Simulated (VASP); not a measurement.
# Be2S (P4mm) in VASP: a series of runs

The runs below take Be2S through single point, relaxation of cell and atoms, with PBE.

All numbers are computed with VASP 6.6.1; they aren't measurements. Logs are shortened: lines on timing, memory, paths and dates and some standing lists are left out, and cuts for length are marked.

### Step 1. The cell of the first run

The structure is tetragonal, space group P4mm (No. 99). Conventional cell: a = 2.974 Å, b = 2.974 Å, c = 4.214 Å, α = 90.00°, β = 90.00°, γ = 90.00°. Within 3.0 Å of Be (site symmetry 4mm) lie 4 S at 2.25 Å and 8 Be at 2.48 to 2.97 Å. Be (site symmetry 4mm) has 2 S at 2.10 to 2.11 Å and 4 Be at 2.48 Å within 2.8 Å. S (site symmetry 4mm) has 6 Be at 2.10 to 2.25 Å within 2.8 Å.

The cell was generated, and may not be a known phase.

### Step 2. Single point, PBE

Contents of INCAR:

```
SYSTEM = Be2S
ALGO = Normal
EDIFF = 1E-6
ENCUT = 600
GGA = PE
GGA_COMPAT = .False.
ISIF = 2
ISMEAR = 0
LASPH = .True.
LCHARG = .True.
LELF = .True.
LREAL = .False.
LVHAR = .True.
LWAVE = .False.
NBANDS = 12
NELM = 120
PREC = Accurate
SIGMA = 0.2
```

Contents of KPOINTS:

```
k-points
0
Gamma
  7 7 4
  0 0 0
```

Contents of POSCAR:

```
Be2S
1.0
    2.9738723345      0.0000000000      0.0000000000
    0.0000000000      2.9738723345      0.0000000000
    0.0000000000      0.0000000000      4.2141530616
Be S
2 1
Direct
    0.5000000000      0.5000000000      0.8567544531
    0.0000000000      0.0000000000      0.1695572158
    0.0000000000      0.0000000000      0.6690637611
```

Potentials or basis: VASP PAW PBE potentials, release 64 (Be, S).

Launch:

```
cat potpaw_PBE.64/Be/POTCAR potpaw_PBE.64/S/POTCAR > POTCAR
mpirun -np 1 vasp_std > vasp.out
```

OUTCAR:

```text
SYSTEM = Be2S
   EDIFF = 1E-6
   ENCUT = 600
   GGA = PE
   ISIF = 2
   ISMEAR = 0
   LASPH = .True.
   LREAL = .False.
   NELM = 120
   PREC = Accurate

 ion  position               nearest neighbor table
   1  0.500  0.500  0.857-   3 2.25   3 2.25   3 2.25   3 2.25
   2  0.000  0.000  0.170-   3 2.10   3 2.11
   3  0.000  0.000  0.669-   2 2.10   2 2.11   1 2.25   1 2.25   1 2.25   1 2.25

  LATTYP: Found a simple tetragonal cell.
 ALAT       =     2.9738723345
 C/A-ratio  =     1.4170591699

  Lattice vectors:

 A1 = (   2.9738723345,   0.0000000000,   0.0000000000)
 A2 = (   0.0000000000,   2.9738723345,   0.0000000000)
 A3 = (   0.0000000000,   0.0000000000,   4.2141530616)

Analysis of symmetry for initial positions (statically):
=====================================================================
 Subroutine PRICEL returns:
 Original cell was already a primitive cell.

 Routine SETGRP: Setting up the symmetry group for a
 simple tetragonal supercell.

 Subroutine GETGRP returns: Found  8 space group operations
 (whereof  8 operations were pure point group operations)
 out of a pool of 16 trial point group operations.

The static configuration has the point symmetry C_4v.

Analysis of symmetry for dynamics (positions and initial velocities):
=====================================================================
 Subroutine PRICEL returns:
 Original cell was already a primitive cell.

 Routine SETGRP: Setting up the symmetry group for a
 simple tetragonal supercell.

 Subroutine GETGRP returns: Found  8 space group operations
 (whereof  8 operations were pure point group operations)
 out of a pool of 16 trial point group operations.

The dynamic configuration has the point symmetry C_4v.

 Subroutine INISYM returns: Found  8 space group operations
 (whereof  8 operations are pure point group operations),
 and found     1 'primitive' translations

----------------------------------------------------------------------------------------

                                     Primitive cell

  volume of cell :      37.2696

  direct lattice vectors                    reciprocal lattice vectors
     2.973872335  0.000000000  0.000000000     0.336261913  0.000000000  0.000000000
     0.000000000  2.973872335  0.000000000     0.000000000  0.336261913  0.000000000
     0.000000000  0.000000000  4.214153062     0.000000000  0.000000000  0.237295605

  length of vectors
     2.973872335  2.973872335  4.214153062     0.336261913  0.336261913  0.237295605

  position of ions in fractional coordinates (direct lattice)
     0.500000000  0.500000000  0.856754453
     0.000000000  0.000000000  0.169557216
     0.000000000  0.000000000  0.669063761

  ion indices of the primitive-cell ions
   primitive index   ion index
                 1           1
                 2           2
                 3           3

----------------------------------------------------------------------------------------

 KPOINTS: k-points

Automatic generation of k-mesh.
 Grid dimensions read from file:
 generate k-points for:    7    7    4

 Generating k-lattice:

  Cartesian coordinates                     Fractional coordinates (reciprocal lattice)
     0.048037416  0.000000000  0.000000000     0.142857143  0.000000000  0.000000000
     0.000000000  0.048037416  0.000000000     0.000000000  0.142857143  0.000000000
     0.000000000  0.000000000  0.059323901     0.000000000  0.000000000  0.250000000

  Length of vectors
     0.048037416  0.048037416  0.059323901

  Shift w.r.t. Gamma in fractional coordinates (k-lattice)
     0.000000000  0.000000000  0.000000000

 Subroutine IBZKPT returns following result:
 ===========================================

 Found     30 irreducible k-points:

 Following reciprocal coordinates:
            Coordinates               Weight
  0.000000  0.000000  0.000000      1.000000
  0.142857  0.000000  0.000000      4.000000
  0.285714  0.000000  0.000000      4.000000
  0.428571  0.000000  0.000000      4.000000
  0.142857  0.142857  0.000000      4.000000
  0.285714  0.142857  0.000000      8.000000
[... 16 lines left out ...]
  0.285714  0.000000  0.500000      4.000000
  0.428571  0.000000  0.500000      4.000000
 [... further k-points ...]
   k-points           NKPTS =     30   k-points in BZ     NKDIM =     30   number of bands    NBANDS=     12
   number of dos      NEDOS =    301   number of ions     NIONS =      3
   total plane-waves  NPLWV =  20736
   dimension x,y,z NGX =    24 NGY =   24 NGZ =   36
   dimension x,y,z NGXF=    48 NGYF=   48 NGZF=   72
   ions per type =               2   1
   NGX,Y,Z   is equivalent  to a cutoff of  13.42, 13.42, 14.20 a.u.
   NGXF,Y,Z  is equivalent  to a cutoff of  26.83, 26.83, 28.40 a.u.
 SYSTEM =  Be2S
   PREC   = accura    normal or accurate (medium, high low for compatibility)
   ISTART =      0    job   : 0-new  1-cont  2-samecut
   ICHARG =      2    charge: 1-file 2-atom 10-const
   ISPIN  =      1    spin polarized calculation?
   LNONCOLLINEAR =      F non collinear calculations
   LSORBIT =      F    spin-orbit coupling
   LASPH  =      T    aspherical Exc in radial PAW
   ENCUT  =  600.0 eV  44.10 Ry    6.64 a.u.   5.94  5.94  8.42*2*pi/ulx,y,z
   NELM   =    120;   NELMIN=  2; NELMDL= -5     # of ELM steps
   EDIFF  = 0.1E-05   stopping-criterion for ELM
   LREAL  =      F    real-space projection
   EDIFFG = 0.1E-04   stopping-criterion for IOM
   NSW    =      0    number of steps for IOM
   IBRION =     -1    ionic relax: 0-MD 1-quasi-New 2-CG
   NFREE  =      0    steps in history (QN), initial steepest desc. (CG)
   ISIF   =      2    stress and relaxation
   ISYM   =      2    0-nonsym 1-usesym 2-fastsym
   POTIM  = 0.5000    time-step for ionic-motion
   TEBEG  =    0.0;   TEEND  =   0.0 temperature during run
   PSTRESS=    0.0 pullay stress
   NELECT =      10.0000    total number of electrons
   NUPDOWN=      -1.0000    fix difference up-down
   EMIN   =  10.00;   EMAX   =-10.00  energy-range for DOS
   EFERMI =   0.00;   METHOD = LEGACY
   ISMEAR =     0;   SIGMA  =   0.20  broadening in eV -4-tet -1-fermi 0-gaus
   EFERMI_NEDOS =   21; number of points for ismear=-14 and -15
   IALGO  =     38    algorithm
   IMIX   =      4    mixing-type and parameters
     AMIX     =   0.40;   BMIX     =  1.00
     AMIX_MAG =   1.60;   BMIX_MAG =  1.00
  volume/ion in A,a.u.               =      12.42        83.84
  Fermi-wavevector in a.u.,A,eV,Ry     =   1.055901  1.995363 15.169500  1.114927
  Thomas-Fermi vector in A             =   2.191117
   LORBIT       =      0    0 simple, 1 ext, 2 COOP (PROOUT), +10 PAW based schemes
   GGA     = PE    functional components
   LHFCALC =     F    Hartree Fock is set to
   AEXX    =    0.0000 exact exchange contribution
   IVDW    =     0    specifies the selected vdW correction
   LEPSILON=     F    determine dielectric tensor
   LRPA    =     F    only Hartree local field effects (RPA)
 non-spin polarized calculation
 Gauss-broadening in eV      SIGMA  =   0.20
  energy-cutoff  :      600.00
  volume of cell :       37.27
 maximum number of plane-waves:      1264
 NGX is ok and might be reduce to    24

 number of electron      10.0000001 magnetization

 Free energy of the ion-electron system (eV)
  ---------------------------------------------------
  ext. energy  EPLUGINS =         0.00000000
  ---------------------------------------------------
  free energy    TOTEN  =       -11.13602972 eV

  energy without entropy =      -11.12777634  energy(sigma->0) =      -11.13190303

 E-fermi :   6.2734     XC(G=0): -10.0370

 val. band max:        5.8799272029   @ k =   0.4286   0.2857   0.0000
 cond. band min:       6.2867702084   @ k =   0.4286   0.4286   0.2500
 fundamental gap:      0.4068430055
 Fermi energy:         6.2734274702

 k-point     1 :       0.0000    0.0000    0.0000
  band No.  band energies     occupation
      1      -9.8371      2.00000
      2      -0.8620      2.00000
      3       2.3641      2.00000
      4       3.8168      2.00000
      5       3.8168      2.00000
      6       9.5893      0.00000
      7      11.1647      0.00000
      8      13.2380      0.00000
      9      13.2380      0.00000
     10      15.1452      0.00000
     11      15.4844      0.00000
     12      15.4844      0.00000

 k-point     2 :       0.1429    0.0000    0.0000
  band No.  band energies     occupation
      1      -9.6180      2.00000
      2      -0.6814      2.00000
      3       1.9900      2.00000
      4       2.8643      2.00000
      5       4.0494      2.00000
      6      10.1331      0.00000
      7      11.5197      0.00000
      8      12.9393      0.00000
      9      13.2878      0.00000
     10      13.6661      0.00000
     11      15.2300      0.00000
     12      16.0470      0.00000

 k-point     3 :       0.2857    0.0000    0.0000
  band No.  band energies     occupation
      1      -9.0346      2.00000
      2      -0.3661      2.00000
      3      -0.1876      2.00000
      4       3.5281      2.00000
      5       4.6753      2.00000
      6       8.8670      0.00000
      7      10.7757      0.00000
      8      11.3558      0.00000
      9      12.6403      0.00000
     10      14.7177      0.00000
     11      15.8368      0.00000
     12      17.2578      0.00000
[... 286 lines left out ...]
 k-point    23 :       0.2857    0.0000    0.5000
  band No.  band energies     occupation
      1      -8.9137      2.00000
      2      -1.6833      2.00000
      3       0.1335      2.00000
      4       4.7185      2.00000
      5       4.9476      2.00000
      6       9.8411      0.00000
      7      10.3106      0.00000
      8      11.3936      0.00000
      9      12.0731      0.00000
     10      14.0424      0.00000
     11      16.1705      0.00000
     12      16.7999      0.00000

 k-point    24 :       0.4286    0.0000    0.5000
  band No.  band energies     occupation
      1      -8.3331      2.00000
      2      -1.4857      2.00000
      3      -0.7582      2.00000
      4       2.9586      2.00000
      5       5.6128      2.00000
      6      10.5578      0.00000
      7      10.8045      0.00000
      8      11.3840      0.00000
      9      12.5942      0.00000
     10      12.8716      0.00000
     11      15.3889      0.00000
     12      16.0639      0.00000

 [... further k-points ...]
[... 5 lines left out ...]
  --------------------------------------------------------------------------------------
  -------------------------------------------------------------------------------------
  Total        0.1546035      0.1546035     -0.0166852      0.0000000      0.0000000      0.0000000
  in kB        6.6462226      6.6462226     -0.7172772      0.0000000      0.0000000      0.0000000
  external PRESSURE =       4.1917227 kB  Pullay stress =       0.0000000 kB

 VOLUME and BASIS-vectors are now :
 -----------------------------------------------------------------------------
  energy-cutoff  :      600.00
  volume of cell :       37.27
      direct lattice vectors                 reciprocal lattice vectors
     2.973872335  0.000000000  0.000000000     0.336261913  0.000000000  0.000000000
     0.000000000  2.973872335  0.000000000     0.000000000  0.336261913  0.000000000
     0.000000000  0.000000000  4.214153062     0.000000000  0.000000000  0.237295605

 POSITION                                       TOTAL-FORCE (eV/Angst)
 -----------------------------------------------------------------------------------
      1.48694      1.48694      3.61049         0.000000      0.000000      0.015839
      0.00000      0.00000      0.71454         0.000000      0.000000      0.002515
      0.00000      0.00000      2.81954         0.000000      0.000000     -0.018353
 -----------------------------------------------------------------------------------
    total drift:                               -0.000000      0.000000     -0.000119

  FREE ENERGIE OF THE ION-ELECTRON SYSTEM (eV)
  ---------------------------------------------------
  free  energy   TOTEN  =       -11.1360297185 eV

  energy  without entropy=      -11.1277763401  energy(sigma->0) =      -11.13190303
```

It took 7.8 s on 1 thread of Intel Xeon (Emerald Rapids), shared host; peak memory 0.15 GiB.

Results:

| Property | Result |
| --- | --- |
| Free energy | -11.1360 eV |
| Pressure | 0.4 GPa |
| Largest force | 0.018 eV/Å |
| Band gap on the k mesh | zero (bands 5 and 6 overlap by 1.75 eV) |

Forces in eV/Å, atoms in the order of the input:
```
Be   0.000  0.000  0.016
Be   0.000  0.000  0.003
S    0.000  0.000 -0.018
```

Levels at points of the mesh, in eV from the Fermi level:
| k point | band 2 | band 3 | band 4 | band 5 | band 6 | band 7 | band 8 | band 9 |
| --- | --- | --- | --- | --- | --- | --- | --- | --- |
| (0.00, 0.00, 0.00) | -7.14 | -3.91 | -2.46 | -2.46 | 3.32 | 4.89 | 6.96 | 6.96 |
| (0.00, 0.00, 0.50) | -8.92 | -2.17 | -2.17 | 0.90 | 2.66 | 4.46 | 4.46 | 4.74 |

Caveat: the k points lie up to 0.37 Å⁻¹ apart, too coarse for converged energies and pressures of a metal.

### Step 3. Relaxation of cell and atoms, PBE

Contents of INCAR:

```
ALGO = Normal
EDIFF = 1E-7
EDIFFG = -0.08
ENCUT = 600
GGA = PE
GGA_COMPAT = F
IBRION = 2
ISIF = 3
ISMEAR = 0
LASPH = T
LCHARG = F
LREAL = F
LWAVE = F
NELM = 120
NELMIN = 4
NSW = 36
PREC = Accurate
SIGMA = 0.2
```

Contents of KPOINTS:

```
k-points
0
Gamma
  7 7 4
```

Contents of POSCAR:

```
Be2S
1.0
    2.6105237100      0.0000000000      0.0000000000
    0.0000000000      2.6105237100      0.0000000000
    0.0000000000      0.0000000000      5.4671639000
Be S
2 1
Direct
    0.5000000000      0.5000000000      0.8660027400
    0.0000000000      0.0000000000      0.1107487700
    0.0000000000      0.0000000000      0.7186239200
```

Potentials or basis: VASP PAW PBE potentials, release 64 (Be, S).

Launch:

```
cat potpaw_PBE.64/Be/POTCAR potpaw_PBE.64/S/POTCAR > POTCAR
mpirun -np 1 vasp_std > vasp.out
```

It took 3.3 min on 1 thread of Intel Xeon (Emerald Rapids), shared host; peak memory 0.17 GiB.

The run converged. Its results:

* Free energy: -11.1348 eV
* Relaxed volume: 12.48 Å³/atom
* Relaxed cell: a = 2.979 Å, b = 2.979 Å, c = 4.220 Å, α = 90.00°, β = 90.00°, γ = 90.00°
* Space group after relaxing (to 0.1 Å): P4mm (No. 99)
* Pressure after relaxing: 0.1 GPa
* Largest force after relaxing: 0.072 eV/Å
* Band gap on the k mesh: zero (bands 5 and 6 overlap by 1.73 eV)

Forces in eV/Å, atoms in the order of the input:
```
Be   0.000  0.000  0.072
Be   0.000  0.000 -0.002
S    0.000  0.000 -0.070
```

Stress tensor (GPa, compression positive):
```
 0.26  0.00  0.00
 0.00  0.26  0.00
 0.00  0.00 -0.31
```

Final structure:
```xyz
3
Lattice="2.9786 0.0000 0.0000 0.0000 2.9786 0.0000 0.0000 0.0000 4.2203" Properties=species:S:1:pos:R:3 pbc="T T T"
Be    1.4893    1.4893    3.6072
Be    0.0000    0.0000    0.7193
S     0.0000    0.0000    2.8285
```

Levels at points of the mesh, in eV from the Fermi level:
```
           k point  band 3  band 4  band 5  band 6  band 7  band 8
(0.00, 0.00, 0.00)   -3.89   -2.49   -2.49    3.27    4.87    6.97
(0.00, 0.00, 0.50)   -2.21   -2.21    0.91    2.63    4.47    4.47
```

Caveat: a cell axis changed by over 15 % at a fixed basis, so the end point is rough; the relaxation stopped at a loose force limit of 0.08 eV/Å, so its end isn't a converged minimum.

The gap in the log of VASP goes by the Fermi energy; the results here count the filled bands.